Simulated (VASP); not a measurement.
# Al3GaN4 (Pmm2) in VASP: further runs

Aim: see how the results for Al3GaN4 move with the level of theory and the settings. Levels: PBE, r2SCAN. Tasks: single point.

Program: VASP 6.6.1. These are calculated values, not measurements. Logs are shortened: lines on timing, memory, paths and dates and some standing lists are left out, and cuts for length are marked.

## Step 1: The cell of the first run

The structure is orthorhombic, space group Pmm2 (No. 25). Conventional cell: a = 3.113 Å, b = 6.226 Å, c = 4.399 Å, α = 90.00°, β = 90.00°, γ = 90.00°. Within 2.5 Å of Al (site symmetry m) lie 4 N at 1.89 to 1.90 Å. Within 2.5 Å of Al (site symmetry mm2) lie 4 N at 1.89 to 1.90 Å. N (site symmetry m) has 3 Al at 1.89 Å and 1 Ga at 1.95 Å within 2.5 Å. Within 2.5 Å of N (site symmetry mm2) lie 4 Al at 1.90 Å. N (site symmetry mm2) has 2 Al at 1.89 Å and 2 Ga at 1.94 Å within 2.5 Å. Within 2.6 Å of Ga (site symmetry mm2) lie 4 N at 1.94 to 1.95 Å.

## Step 2: Single point, PBE

INCAR reads:

```
ALGO = Normal
EDIFF = 1E-6
ENCUT = 600
GGA = PE
GGA_COMPAT = F
ISIF = 2
ISMEAR = -1
LASPH = T
LCHARG = F
LREAL = F
LWAVE = F
NBANDS = 31
NELM = 120
PREC = Accurate
SIGMA = 0.02
```

KPOINTS reads:

```
k-points
0
Gamma
  8 4 6
```

POSCAR reads:

```
Al3GaN4
1.0
    3.1131372949      0.0000000000      0.0000000000
    0.0000000000      6.2264767535      0.0000000000
    0.0000000000      0.0000000000      4.3985698813
Al N Ga
3 4 1
Direct
    0.0000000000      0.7527590376      0.0000090053
    0.5000000000      0.0000000000      0.5004135365
    0.0000000000      0.2472409624      0.0000090053
    0.5000000000      0.7564549778      0.2444475813
    0.0000000000      0.0000000000      0.7474504926
    0.5000000000      0.2435450222      0.2444475813
    0.0000000000      0.5000000000      0.7636897920
    0.5000000000      0.5000000000      0.4995330056
```

Potentials or basis: VASP PAW PBE potentials, release 64 (Al, N, Ga_d).

On the command line:

```sh
$ cat potpaw_PBE.64/Al/POTCAR potpaw_PBE.64/N/POTCAR potpaw_PBE.64/Ga_d/POTCAR > POTCAR
$ mpirun -np 1 vasp_std > vasp.out
```

OUTCAR:

```text
EDIFF = 1E-6
   ENCUT = 600
   GGA = PE
   ISIF = 2
   ISMEAR = -1
   LASPH = T
   LREAL = F
   NELM = 120
   PREC = Accurate

 ion  position               nearest neighbor table
   1  0.000  0.753  0.000-   7 1.89   4 1.89   4 1.89   5 1.90   3 3.08   2 3.10   2 3.10   2 3.10
                             2 3.10   8 3.12   8 3.12   8 3.12   8 3.12   3 3.15
   2  0.500  0.000  0.500-   4 1.89   6 1.89   5 1.90   5 1.90   1 3.10   1 3.10   3 3.10   3 3.10
                             3 3.10   1 3.10   1 3.10   3 3.10   8 3.11   8 3.11
   3  0.000  0.247  0.000-   7 1.89   6 1.89   6 1.89   5 1.90   1 3.08   2 3.10   2 3.10   2 3.10
                             2 3.10   8 3.12   8 3.12   8 3.12   8 3.12   1 3.15
   4  0.500  0.756  0.244-   2 1.89   1 1.89   1 1.89   8 1.95
   5  0.000  0.000  0.747-   2 1.90   2 1.90   3 1.90   1 1.90
   6  0.500  0.244  0.244-   2 1.89   3 1.89   3 1.89   8 1.95
   7  0.000  0.500  0.764-   1 1.89   3 1.89   8 1.94   8 1.94
   8  0.500  0.500  0.500-   7 1.94   7 1.94   4 1.95   6 1.95   2 3.11   2 3.11   3 3.12   1 3.12
                             3 3.12   1 3.12   3 3.12   3 3.12   1 3.12   1 3.12

  LATTYP: Found a simple orthorhombic cell.
 ALAT       =     3.1131372949
 B/A-ratio  =     1.4129058453
 C/A-ratio  =     2.0000649389

  Lattice vectors:

 A1 = (  -3.1131372949,   0.0000000000,   0.0000000000)
 A2 = (   0.0000000000,   0.0000000000,   4.3985698813)
 A3 = (   0.0000000000,   6.2264767535,   0.0000000000)

Analysis of symmetry for initial positions (statically):
=====================================================================
 Subroutine PRICEL returns:
 Original cell was already a primitive cell.

 Routine SETGRP: Setting up the symmetry group for a
 simple orthorhombic supercell.

 Subroutine GETGRP returns: Found  4 space group operations
 (whereof  4 operations were pure point group operations)
 out of a pool of  8 trial point group operations.

The static configuration has the point symmetry C_2v.

Analysis of symmetry for dynamics (positions and initial velocities):
=====================================================================
 Subroutine PRICEL returns:
 Original cell was already a primitive cell.

 Routine SETGRP: Setting up the symmetry group for a
 simple orthorhombic supercell.

 Subroutine GETGRP returns: Found  4 space group operations
 (whereof  4 operations were pure point group operations)
 out of a pool of  8 trial point group operations.

The dynamic configuration has the point symmetry C_2v.

 Subroutine INISYM returns: Found  4 space group operations
 (whereof  4 operations are pure point group operations),
 and found     1 'primitive' translations

----------------------------------------------------------------------------------------

                                     Primitive cell

  volume of cell :      85.2613

  direct lattice vectors                    reciprocal lattice vectors
     3.113137295  0.000000000  0.000000000     0.321219370  0.000000000  0.000000000
     0.000000000  6.226476754  0.000000000     0.000000000  0.160604470  0.000000000
     0.000000000  0.000000000  4.398569881     0.000000000  0.000000000  0.227346621

  length of vectors
     3.113137295  6.226476754  4.398569881     0.321219370  0.160604470  0.227346621

  position of ions in fractional coordinates (direct lattice)
     0.000000000  0.752759038  0.000009005
     0.500000000  0.000000000  0.500413536
     0.000000000  0.247240962  0.000009005
     0.500000000  0.756454978  0.244447581
     0.000000000  0.000000000  0.747450493
     0.500000000  0.243545022  0.244447581
     0.000000000  0.500000000  0.763689792
     0.500000000  0.500000000  0.499533006

  ion indices of the primitive-cell ions
   primitive index   ion index
                 1           1
                 2           2
                 3           3
                 4           4
                 5           5
                 6           6
                 7           7
                 8           8

----------------------------------------------------------------------------------------

 KPOINTS: k-points

Automatic generation of k-mesh.
 Grid dimensions read from file:
 generate k-points for:    8    4    6

 Generating k-lattice:

  Cartesian coordinates                     Fractional coordinates (reciprocal lattice)
     0.040152421  0.000000000  0.000000000     0.125000000  0.000000000  0.000000000
     0.000000000  0.040151118  0.000000000     0.000000000  0.250000000  0.000000000
     0.000000000  0.000000000  0.037891104     0.000000000  0.000000000  0.166666667

  Length of vectors
     0.040152421  0.040151118  0.037891104

  Shift w.r.t. Gamma in fractional coordinates (k-lattice)
     0.000000000  0.000000000  0.000000000

 Subroutine IBZKPT returns following result:
 ===========================================

 Found     60 irreducible k-points:

 Following reciprocal coordinates:
            Coordinates               Weight
  0.000000  0.000000  0.000000      1.000000
  0.125000  0.000000  0.000000      2.000000
  0.250000  0.000000  0.000000      2.000000
  0.375000  0.000000  0.000000      2.000000
  0.500000  0.000000  0.000000      1.000000
  0.000000  0.250000  0.000000      2.000000
[... 16 lines left out ...]
  0.250000  0.250000  0.166667      8.000000
  0.375000  0.250000  0.166667      8.000000
 [... further k-points ...]
   k-points           NKPTS =     60   k-points in BZ     NKDIM =     60   number of bands    NBANDS=     31
   number of dos      NEDOS =    301   number of ions     NIONS =      8
   total plane-waves  NPLWV =  50400
   dimension x,y,z NGX =    28 NGY =   50 NGZ =   36
   dimension x,y,z NGXF=    56 NGYF=  100 NGZF=   72
   ions per type =               3   4   1
   NGX,Y,Z   is equivalent  to a cutoff of  14.95, 13.35, 13.61 a.u.
   NGXF,Y,Z  is equivalent  to a cutoff of  29.90, 26.70, 27.21 a.u.
 SYSTEM =  unknown system
   PREC   = accura    normal or accurate (medium, high low for compatibility)
   ISTART =      0    job   : 0-new  1-cont  2-samecut
   ICHARG =      2    charge: 1-file 2-atom 10-const
   ISPIN  =      1    spin polarized calculation?
   LNONCOLLINEAR =      F non collinear calculations
   LSORBIT =      F    spin-orbit coupling
   LASPH  =      T    aspherical Exc in radial PAW
   ENCUT  =  600.0 eV  44.10 Ry    6.64 a.u.   6.22 12.44  8.79*2*pi/ulx,y,z
   NELM   =    120;   NELMIN=  2; NELMDL= -5     # of ELM steps
   EDIFF  = 0.1E-05   stopping-criterion for ELM
   LREAL  =      F    real-space projection
   EDIFFG = 0.1E-04   stopping-criterion for IOM
   NSW    =      0    number of steps for IOM
   IBRION =     -1    ionic relax: 0-MD 1-quasi-New 2-CG
   NFREE  =      0    steps in history (QN), initial steepest desc. (CG)
   ISIF   =      2    stress and relaxation
   ISYM   =      2    0-nonsym 1-usesym 2-fastsym
   POTIM  = 0.5000    time-step for ionic-motion
   TEBEG  =    0.0;   TEEND  =   0.0 temperature during run
   PSTRESS=    0.0 pullay stress
   NELECT =      42.0000    total number of electrons
   NUPDOWN=      -1.0000    fix difference up-down
   EMIN   =  10.00;   EMAX   =-10.00  energy-range for DOS
   EFERMI =   0.00;   METHOD = LEGACY
   ISMEAR =    -1;   SIGMA  =   0.02  broadening in eV -4-tet -1-fermi 0-gaus
   EFERMI_NEDOS =   21; number of points for ismear=-14 and -15
   IALGO  =     38    algorithm
   IMIX   =      4    mixing-type and parameters
     AMIX     =   0.40;   BMIX     =  1.00
     AMIX_MAG =   1.60;   BMIX_MAG =  1.00
  volume/ion in A,a.u.               =      10.66        71.92
  Fermi-wavevector in a.u.,A,eV,Ry     =   1.292927  2.443277 22.744305  1.671659
  Thomas-Fermi vector in A             =   2.424604
   LORBIT       =      0    0 simple, 1 ext, 2 COOP (PROOUT), +10 PAW based schemes
   GGA     = PE    functional components
   LHFCALC =     F    Hartree Fock is set to
   AEXX    =    0.0000 exact exchange contribution
   IVDW    =     0    specifies the selected vdW correction
   LEPSILON=     F    determine dielectric tensor
   LRPA    =     F    only Hartree local field effects (RPA)
 non-spin polarized calculation
  energy-cutoff  :      600.00
  volume of cell :       85.26
 maximum number of plane-waves:      2872
 NGX is ok and might be reduce to    28
   NGX = 13   NGY = 25   NGZ = 17

 number of electron      41.9999991 magnetization

 Free energy of the ion-electron system (eV)
  ---------------------------------------------------
  ext. energy  EPLUGINS =         0.00000000
  ---------------------------------------------------
  free energy    TOTEN  =       -56.65472459 eV

  energy without entropy =      -56.65472459  energy(sigma->0) =      -56.65472459

 E-fermi :   6.3738     XC(G=0): -11.1405

 val. band max:        5.9205698456   @ k =   0.0000   0.5000   0.0000
 cond. band min:       9.1492065168   @ k =   0.5000   0.0000   0.0000
 fundamental gap:      3.2286366712
 Fermi energy:         6.3737864498

 k-point     1 :       0.0000    0.0000    0.0000
  band No.  band energies     occupation
      1      -9.4447      2.00000
      2      -8.1467      2.00000
      3      -8.0226      2.00000
      4      -7.2054      2.00000
      5      -6.9735      2.00000
      6      -6.8847      2.00000
[... 23 lines left out ...]
     30      17.0900      0.00000
     31      17.6184      0.00000

 k-point     2 :       0.1250    0.0000    0.0000
  band No.  band energies     occupation
      1      -9.3035      2.00000
      2      -8.1139      2.00000
      3      -7.9686      2.00000
      4      -7.1738      2.00000
      5      -6.9564      2.00000
      6      -6.8614      2.00000
[... 23 lines left out ...]
     30      16.7352      0.00000
     31      17.3741      0.00000

 k-point     3 :       0.2500    0.0000    0.0000
  band No.  band energies     occupation
      1      -8.9192      2.00000
      2      -8.0521      2.00000
      3      -7.8403      2.00000
      4      -7.1259      2.00000
      5      -6.9024      2.00000
      6      -6.8703      2.00000
[... 703 lines left out ...]
     30      16.8192      0.00000
     31      17.1891      0.00000

 k-point    24 :       0.3750    0.2500    0.1667
  band No.  band energies     occupation
      1      -8.3573      2.00000
      2      -7.9815      2.00000
      3      -7.7277      2.00000
      4      -7.1480      2.00000
      5      -6.8904      2.00000
      6      -6.8568      2.00000
[... 23 lines left out ...]
     30      16.7359      0.00000
     31      17.3778      0.00000

 [... further k-points ...]

------------------------ aborting loop because EDIFF is reached ----------------------------------------

  FORCE on cell =-STRESS in cart. coord.  units (eV):
  Direction    XX          YY          ZZ          XY          YZ          ZX
  --------------------------------------------------------------------------------------
  -------------------------------------------------------------------------------------
  Total        2.5162998      2.5073182      2.5061020      0.0000000      0.0000000      0.0000000
  in kB       47.2847203     47.1159443     47.0930895      0.0000000      0.0000000      0.0000000
  external PRESSURE =      47.1645847 kB  Pullay stress =       0.0000000 kB

 VOLUME and BASIS-vectors are now :
 -----------------------------------------------------------------------------
  energy-cutoff  :      600.00
  volume of cell :       85.26
      direct lattice vectors                 reciprocal lattice vectors
     3.113137295  0.000000000  0.000000000     0.321219370  0.000000000  0.000000000
     0.000000000  6.226476754  0.000000000     0.000000000  0.160604470  0.000000000
     0.000000000  0.000000000  4.398569881     0.000000000  0.000000000  0.227346621

 POSITION                                       TOTAL-FORCE (eV/Angst)
 -----------------------------------------------------------------------------------
      0.00000      4.68704      0.00004        -0.000000      0.022900     -0.000889
      1.55657      0.00000      2.20110        -0.000000      0.000000      0.006280
      0.00000      1.53944      0.00004         0.000000     -0.022900     -0.000889
      1.55657      4.71005      1.07522        -0.000000      0.065360     -0.054808
      0.00000      0.00000      3.28771        -0.000000      0.000000     -0.006418
      1.55657      1.51643      1.07522        -0.000000     -0.065360     -0.054808
      0.00000      3.11324      3.35914        -0.000000      0.000000      0.113504
      1.55657      3.11324      2.19723        -0.000000      0.000000     -0.001973
 -----------------------------------------------------------------------------------
    total drift:                                0.000000      0.000000      0.000291

  FREE ENERGIE OF THE ION-ELECTRON SYSTEM (eV)
  ---------------------------------------------------
  free  energy   TOTEN  =       -56.6547245883 eV

  energy  without entropy=      -56.6547245883  energy(sigma->0) =      -56.65472459
```

Run time: 2.4 min. Hardware: 1 thread of AMD EPYC 9755, shared host; peak memory 0.28 GiB.

What came out:

* Free energy: -56.6547 eV
* Pressure: 4.7 GPa
* Largest force: 0.114 eV/Å
* Band gap on the k mesh: 3.23 eV (least direct gap 3.31 eV)

Forces in eV/Å, atoms in the order of the input:
```
Al   0.000  0.023 -0.001
Al   0.000  0.000  0.006
Al   0.000 -0.023 -0.001
N    0.000  0.065 -0.055
N    0.000  0.000 -0.006
N    0.000 -0.065 -0.055
N    0.000  0.000  0.114
Ga   0.000  0.000 -0.002
```

Levels at points of the mesh, in eV from the valence-band top:
```csv
k point,band 18,band 19,band 20,band 21,band 22,band 23,band 24,band 25
"(0.00, 0.00, 0.00)",-0.77,-0.19,-0.11,-0.05,3.26,3.39,7.36,7.39
"(0.50, 0.00, 0.00)",-2.13,-2.12,-0.87,-0.72,3.23,3.24,6.72,7.40
"(0.00, 0.50, 0.00)",-1.00,-0.84,-0.41,0.00,4.85,5.04,5.39,5.62
"(0.50, 0.50, 0.00)",-2.03,-2.02,-1.97,-1.92,5.06,5.09,5.11,5.30
"(0.00, 0.00, 0.50)",-0.83,-0.76,-0.64,-0.51,5.35,5.50,6.23,6.88
"(0.50, 0.00, 0.50)",-0.83,-0.79,-0.64,-0.63,5.94,5.99,6.02,6.87
"(0.00, 0.50, 0.50)",-1.11,-1.09,-0.81,-0.61,5.96,6.60,6.67,6.81
"(0.50, 0.50, 0.50)",-1.51,-1.47,-1.34,-1.27,6.70,6.90,7.00,7.16
```

Caveat: the cell stands under pressure.

[end of part 1 of 2]
